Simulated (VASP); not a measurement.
# CaB6 (Pm-3m) in VASP: single point with PBE

Aim: the single point of CaB6 with PBE.

Program: VASP 6.6.1. These are calculated values, not measurements. Logs are shortened: lines on timing, memory, paths and dates and some standing lists are left out, and cuts for length are marked.

## (1) The cell of the first run

The structure is cubic, space group Pm-3m (No. 221). The conventional cell has a = 4.145 Å, b = 4.145 Å, c = 4.145 Å, α = 90.00°, β = 90.00°, γ = 90.00°. Ca (site symmetry m-3m) has 24 B at 3.05 Å and 6 Ca at 4.14 Å within 4.2 Å. B (site symmetry 4mm) has 5 B at 1.72 Å within 2.3 Å.

## (2) Single point, PBE

File INCAR:

```
SYSTEM = CaB6
PREC = Accurate
ENCUT = 500
EDIFF = 1E-6
ISMEAR = -1
SIGMA = 0.05
LREAL = .False.
LASPH = .True.
NELM = 120
ALGO = Normal
ISIF = 2
LWAVE = .False.
LCHARG = .True.
GGA = PE
LELF = .True.
LVHAR = .True.
NBANDS = 23
GGA_COMPAT = .False.
```

File KPOINTS:

```
regular mesh
0
Gamma
  6 6 6
  0 0 0
```

File POSCAR:

```
CaB6
1.0
    4.1450000000      0.0000000000      0.0000000000
    0.0000000000      4.1450000000      0.0000000000
    0.0000000000      0.0000000000      4.1450000000
Ca B
1 6
Direct
    0.5000000000      0.5000000000      0.5000000000
    0.0000000000      0.0000000000      0.2930000000
    0.0000000000      0.0000000000      0.7070000000
    0.2930000000      0.0000000000      0.0000000000
    0.7070000000      0.0000000000      0.0000000000
    0.0000000000      0.2930000000      0.0000000000
    0.0000000000      0.7070000000      0.0000000000
```

Potentials or basis: VASP PAW PBE potentials, release 64 (Ca_sv, B).

The run is started by

```
$ cat potpaw_PBE.64/Ca_sv/POTCAR potpaw_PBE.64/B/POTCAR > POTCAR
$ mpirun -np 1 vasp_std > vasp.out
```

OUTCAR:

```text
SYSTEM = CaB6
   PREC = Accurate
   ENCUT = 500
   EDIFF = 1E-6
   ISMEAR = -1
   LREAL = .False.
   LASPH = .True.
   NELM = 120
   ISIF = 2
   GGA = PE

 ion  position               nearest neighbor table
   1  0.500  0.500  0.500-
   2  0.000  0.000  0.293-   3 1.72   4 1.72   5 1.72   6 1.72   7 1.72
   3  0.000  0.000  0.707-   2 1.72   4 1.72   5 1.72   6 1.72   7 1.72
   4  0.293  0.000  0.000-   5 1.72   3 1.72   2 1.72   6 1.72   7 1.72
   5  0.707  0.000  0.000-   4 1.72   3 1.72   2 1.72   6 1.72   7 1.72
   6  0.000  0.293  0.000-   7 1.72   3 1.72   4 1.72   5 1.72   2 1.72
   7  0.000  0.707  0.000-   6 1.72   3 1.72   4 1.72   5 1.72   2 1.72

  LATTYP: Found a simple cubic cell.
 ALAT       =     4.1450000000

  Lattice vectors:

 A1 = (   4.1450000000,   0.0000000000,   0.0000000000)
 A2 = (   0.0000000000,   4.1450000000,   0.0000000000)
 A3 = (   0.0000000000,   0.0000000000,   4.1450000000)

Analysis of symmetry for initial positions (statically):
=====================================================================
 Subroutine PRICEL returns:
 Original cell was already a primitive cell.

 Routine SETGRP: Setting up the symmetry group for a
 simple cubic supercell.

 Subroutine GETGRP returns: Found 48 space group operations
 (whereof 48 operations were pure point group operations)
 out of a pool of 48 trial point group operations.

The static configuration has the point symmetry O_h .

Analysis of symmetry for dynamics (positions and initial velocities):
=====================================================================
 Subroutine PRICEL returns:
 Original cell was already a primitive cell.

 Routine SETGRP: Setting up the symmetry group for a
 simple cubic supercell.

 Subroutine GETGRP returns: Found 48 space group operations
 (whereof 48 operations were pure point group operations)
 out of a pool of 48 trial point group operations.

The dynamic configuration has the point symmetry O_h .

 Subroutine INISYM returns: Found 48 space group operations
 (whereof 48 operations are pure point group operations),
 and found     1 'primitive' translations

----------------------------------------------------------------------------------------

                                     Primitive cell

  volume of cell :      71.2153

  direct lattice vectors                    reciprocal lattice vectors
     4.145000000  0.000000000  0.000000000     0.241254524  0.000000000  0.000000000
     0.000000000  4.145000000  0.000000000     0.000000000  0.241254524  0.000000000
     0.000000000  0.000000000  4.145000000     0.000000000  0.000000000  0.241254524

  length of vectors
     4.145000000  4.145000000  4.145000000     0.241254524  0.241254524  0.241254524

  position of ions in fractional coordinates (direct lattice)
     0.500000000  0.500000000  0.500000000
     0.000000000  0.000000000  0.293000000
     0.000000000  0.000000000  0.707000000
     0.293000000  0.000000000  0.000000000
     0.707000000  0.000000000  0.000000000
     0.000000000  0.293000000  0.000000000
     0.000000000  0.707000000  0.000000000

  ion indices of the primitive-cell ions
   primitive index   ion index
                 1           1
                 2           2
                 3           3
                 4           4
                 5           5
                 6           6
                 7           7

----------------------------------------------------------------------------------------

 KPOINTS: regular mesh

Automatic generation of k-mesh.
 Grid dimensions read from file:
 generate k-points for:    6    6    6

 Generating k-lattice:

  Cartesian coordinates                     Fractional coordinates (reciprocal lattice)
     0.040209087  0.000000000  0.000000000     0.166666667  0.000000000  0.000000000
     0.000000000  0.040209087  0.000000000     0.000000000  0.166666667  0.000000000
     0.000000000  0.000000000  0.040209087     0.000000000  0.000000000  0.166666667

  Length of vectors
     0.040209087  0.040209087  0.040209087

  Shift w.r.t. Gamma in fractional coordinates (k-lattice)
     0.000000000  0.000000000  0.000000000

 Subroutine IBZKPT returns following result:
 ===========================================

 Found     20 irreducible k-points:

 Following reciprocal coordinates:
            Coordinates               Weight
  0.000000  0.000000  0.000000      1.000000
  0.166667  0.000000  0.000000      6.000000
  0.333333  0.000000  0.000000      6.000000
  0.500000  0.000000  0.000000      3.000000
  0.166667  0.166667  0.000000     12.000000
  0.333333  0.166667  0.000000     24.000000
[... 12 lines left out ...]
  0.500000  0.500000  0.333333      6.000000
  0.500000  0.500000  0.500000      1.000000
   k-points           NKPTS =     20   k-points in BZ     NKDIM =     20   number of bands    NBANDS=     23
   number of dos      NEDOS =    301   number of ions     NIONS =      7
   total plane-waves  NPLWV =  27000
   dimension x,y,z NGX =    30 NGY =   30 NGZ =   30
   dimension x,y,z NGXF=    60 NGYF=   60 NGZF=   60
   ions per type =               1   6
   NGX,Y,Z   is equivalent  to a cutoff of  12.03, 12.03, 12.03 a.u.
   NGXF,Y,Z  is equivalent  to a cutoff of  24.06, 24.06, 24.06 a.u.
 SYSTEM =  CaB6
   PREC   = accura    normal or accurate (medium, high low for compatibility)
   ISTART =      0    job   : 0-new  1-cont  2-samecut
   ICHARG =      2    charge: 1-file 2-atom 10-const
   ISPIN  =      1    spin polarized calculation?
   LNONCOLLINEAR =      F non collinear calculations
   LSORBIT =      F    spin-orbit coupling
   LASPH  =      T    aspherical Exc in radial PAW
   ENCUT  =  500.0 eV  36.75 Ry    6.06 a.u.   7.56  7.56  7.56*2*pi/ulx,y,z
   NELM   =    120;   NELMIN=  2; NELMDL= -5     # of ELM steps
   EDIFF  = 0.1E-05   stopping-criterion for ELM
   LREAL  =      F    real-space projection
   EDIFFG = 0.1E-04   stopping-criterion for IOM
   NSW    =      0    number of steps for IOM
   IBRION =     -1    ionic relax: 0-MD 1-quasi-New 2-CG
   NFREE  =      0    steps in history (QN), initial steepest desc. (CG)
   ISIF   =      2    stress and relaxation
   ISYM   =      2    0-nonsym 1-usesym 2-fastsym
   POTIM  = 0.5000    time-step for ionic-motion
   TEBEG  =    0.0;   TEEND  =   0.0 temperature during run
   PSTRESS=    0.0 pullay stress
   NELECT =      28.0000    total number of electrons
   NUPDOWN=      -1.0000    fix difference up-down
   EMIN   =  10.00;   EMAX   =-10.00  energy-range for DOS
   EFERMI =   0.00;   METHOD = LEGACY
   ISMEAR =    -1;   SIGMA  =   0.05  broadening in eV -4-tet -1-fermi 0-gaus
   EFERMI_NEDOS =   21; number of points for ismear=-14 and -15
   IALGO  =     38    algorithm
   IMIX   =      4    mixing-type and parameters
     AMIX     =   0.40;   BMIX     =  1.00
     AMIX_MAG =   1.60;   BMIX_MAG =  1.00
  volume/ion in A,a.u.               =      10.17        68.65
  Fermi-wavevector in a.u.,A,eV,Ry     =   1.199323  2.266393 19.570302  1.438377
  Thomas-Fermi vector in A             =   2.335189
   LORBIT       =      0    0 simple, 1 ext, 2 COOP (PROOUT), +10 PAW based schemes
   GGA     = PE    functional components
   LHFCALC =     F    Hartree Fock is set to
   AEXX    =    0.0000 exact exchange contribution
   IVDW    =     0    specifies the selected vdW correction
   LEPSILON=     F    determine dielectric tensor
   LRPA    =     F    only Hartree local field effects (RPA)
 non-spin polarized calculation
  energy-cutoff  :      500.00
  volume of cell :       71.22
 maximum number of plane-waves:      1856
   NGX = 15   NGY = 15   NGZ = 15

 number of electron      28.0000002 magnetization

 Free energy of the ion-electron system (eV)
  ---------------------------------------------------
  ext. energy  EPLUGINS =         0.00000000
  ---------------------------------------------------
  free energy    TOTEN  =       -44.91999710 eV

  energy without entropy =      -44.91873037  energy(sigma->0) =      -44.91936374

 E-fermi :   4.5916     XC(G=0): -10.5506

 val. band max:        4.4853716119   @ k =   0.5000   0.0000   0.0000
 cond. band min:       4.6829127950   @ k =   0.5000   0.0000   0.0000
 fundamental gap:      0.1975411831
 Fermi energy:         4.5916413988

 k-point     1 :       0.0000    0.0000    0.0000
  band No.  band energies     occupation
      1     -36.5834      2.00000
      2     -17.5636      2.00000
      3     -17.5636      2.00000
      4     -17.5636      2.00000
      5     -10.0809      2.00000
      6      -2.3002      2.00000
[... 15 lines left out ...]
     22       9.3140      0.00000
     23      10.6434      0.00000

 k-point     2 :       0.1667    0.0000    0.0000
  band No.  band energies     occupation
      1     -36.5829      2.00000
      2     -17.5780      2.00000
      3     -17.5619      2.00000
      4     -17.5619      2.00000
      5     -10.0021      2.00000
      6      -3.3808      2.00000
[... 15 lines left out ...]
     22       9.5005      0.00000
     23       9.8668      0.00000

 k-point     3 :       0.3333    0.0000    0.0000
  band No.  band energies     occupation
      1     -36.5817      2.00000
      2     -17.6068      2.00000
      3     -17.5586      2.00000
      4     -17.5586      2.00000
      5      -9.8297      2.00000
      6      -4.3957      2.00000
[... 15 lines left out ...]
     22      10.4766      0.00000
     23      10.6964      0.00000
[... 391 lines left out ...]
 k-point    19 :       0.5000    0.5000    0.3333
  band No.  band energies     occupation
      1     -36.5772      2.00000
      2     -17.6018      2.00000
      3     -17.6018      2.00000
      4     -17.5874      2.00000
      5      -9.3697      2.00000
      6      -3.9055      2.00000
[... 15 lines left out ...]
     22      11.1635      0.00000
     23      11.1635      0.00000

 k-point    20 :       0.5000    0.5000    0.5000
  band No.  band energies     occupation
      1     -36.5766      2.00000
      2     -17.5995      2.00000
      3     -17.5995      2.00000
      4     -17.5995      2.00000
      5      -9.3058      2.00000
      6      -3.8284      2.00000
[... 15 lines left out ...]
     22      13.0448      0.00000
     23      13.0449      0.00000

------------------------ aborting loop because EDIFF is reached ----------------------------------------

  FORCE on cell =-STRESS in cart. coord.  units (eV):
  Direction    XX          YY          ZZ          XY          YZ          ZX
  --------------------------------------------------------------------------------------
  -------------------------------------------------------------------------------------
  Total        1.0483933      1.0483933      1.0483933      0.0000000     -0.0000000      0.0000000
  in kB       23.5863749     23.5863749     23.5863749      0.0000000     -0.0000000      0.0000000
  external PRESSURE =      23.5863749 kB  Pullay stress =       0.0000000 kB

 VOLUME and BASIS-vectors are now :
 -----------------------------------------------------------------------------
  energy-cutoff  :      500.00
  volume of cell :       71.22
      direct lattice vectors                 reciprocal lattice vectors
     4.145000000  0.000000000  0.000000000     0.241254524  0.000000000  0.000000000
     0.000000000  4.145000000  0.000000000     0.000000000  0.241254524  0.000000000
     0.000000000  0.000000000  4.145000000     0.000000000  0.000000000  0.241254524

 POSITION                                       TOTAL-FORCE (eV/Angst)
 -----------------------------------------------------------------------------------
      2.07250      2.07250      2.07250         0.000000      0.000000      0.000000
      0.00000      0.00000      1.21448         0.000000      0.000000      1.406609
      0.00000      0.00000      2.93052         0.000000     -0.000000     -1.406609
      1.21448      0.00000      0.00000         1.406609      0.000000      0.000000
      2.93052      0.00000      0.00000        -1.406609     -0.000000      0.000000
      0.00000      1.21448      0.00000         0.000000      1.406609      0.000000
      0.00000      2.93052      0.00000        -0.000000     -1.406609      0.000000
 -----------------------------------------------------------------------------------
    total drift:                                0.000000      0.000000      0.000000

  FREE ENERGIE OF THE ION-ELECTRON SYSTEM (eV)
  ---------------------------------------------------
  free  energy   TOTEN  =       -44.9199971019 eV

  energy  without entropy=      -44.9187303685  energy(sigma->0) =      -44.91936374
```

It took 82 s on 1 thread of Intel Xeon (Emerald Rapids), shared host; peak memory 0.18 GiB.

What came out:

```
Free energy            : -44.9200 eV
Pressure               : 2.4 GPa
Largest force          : 1.407 eV/Å
Band gap on the k mesh : 0.20 eV
```

Forces on the atoms (eV/Å):
```
Ca   0.000  0.000  0.000
B    0.000  0.000  1.407
B    0.000  0.000 -1.407
B    1.407  0.000  0.000
B   -1.407  0.000  0.000
B    0.000  1.407  0.000
B    0.000 -1.407  0.000
```

Levels at points of the mesh, in eV from the valence-band top:
```tsv
k point	band 10	band 11	band 12	band 13	band 14	band 15	band 16	band 17	band 18	band 19
(0.00, 0.00, 0.00)	-4.90	-4.90	-0.36	-0.36	-0.36	3.23	3.23	3.23	3.56	3.56
(0.50, 0.00, 0.00)	-4.48	-2.27	-2.27	-1.50	0.00	0.20	3.39	3.39	3.93	4.00
(0.50, 0.50, 0.00)	-4.76	-2.57	-2.57	-1.21	-1.21	3.33	3.33	4.16	4.47	4.53
(0.50, 0.50, 0.50)	-4.17	-4.17	-0.90	-0.90	-0.90	4.44	4.85	4.85	4.96	4.96
```

Caveat: forces of over 1 eV/Å act on the atoms, so gaps and moduli don't describe the material at rest.
